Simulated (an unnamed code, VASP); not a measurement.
# TaGe4: VASP beside the unnamed code

```
Ta Ge
1.0
    -3.37011    3.37011    1.90764
     3.37011   -3.37011    1.90764
     3.37011    3.37011   -1.90764
Ta Ge
1 4
Cartesian
  0.0000 0.0000 1.9076
  2.5634 -1.3035 1.9076
  2.0666 0.8067 0.0000
  1.3035 2.5634 1.9076
  0.8067 4.6736 0.0000
```

Alike in both runs: functional PBE; k mesh 12 × 12 × 12; occupations gaussian, width 0.1 eV; no spin polarisation.

The unnamed code relaxed the structure, and its values are those at the end. VASP's run is a single point on that final structure, the one shown.

|  | VASP | unnamed code |
| --- | --- | --- |
| version | VASP 6.6.1 | unnamed code |
| potentials or method | VASP PAW PBE potentials, release 64 (Ta_pv, Ge_d) | scalar-relativistic, plane waves, PAW |
| plane-wave cutoff (eV) | 520 | 420 |
| valence electrons in the cell | 67 | 69 |

The unnamed code gave:

| Quantity | Value |
| --- | --- |
| gap on the k mesh at the Fermi level (eV) | none |
| pressure (GPa) | 0.0 |

What did VASP give for the same quantities?

gap on the k mesh at the Fermi level (eV): none; pressure (GPa): 0.1.

A gap of «none» marks a metal or a gap that the smearing closes. VASP's potentials hold 67 valence electrons a cell and the unnamed code's 69, so a difference there can come from the potentials and not from the codes.

Neither program's run includes spin-orbit coupling.

Run times:

- unnamed code: 7.2 min of wall time on 1 thread of an Arm Neoverse N1, started by `dft run input.yaml --threads 1 --pin off --max-ram 2560MiB --backend cpu --events-out ev --progress --plain --runs-dir out`.

Each time is that of a single run on a host shared with other jobs, which can slow it. The unnamed code's time covers its whole relaxation, of 5 steps. The unnamed code was a development build.
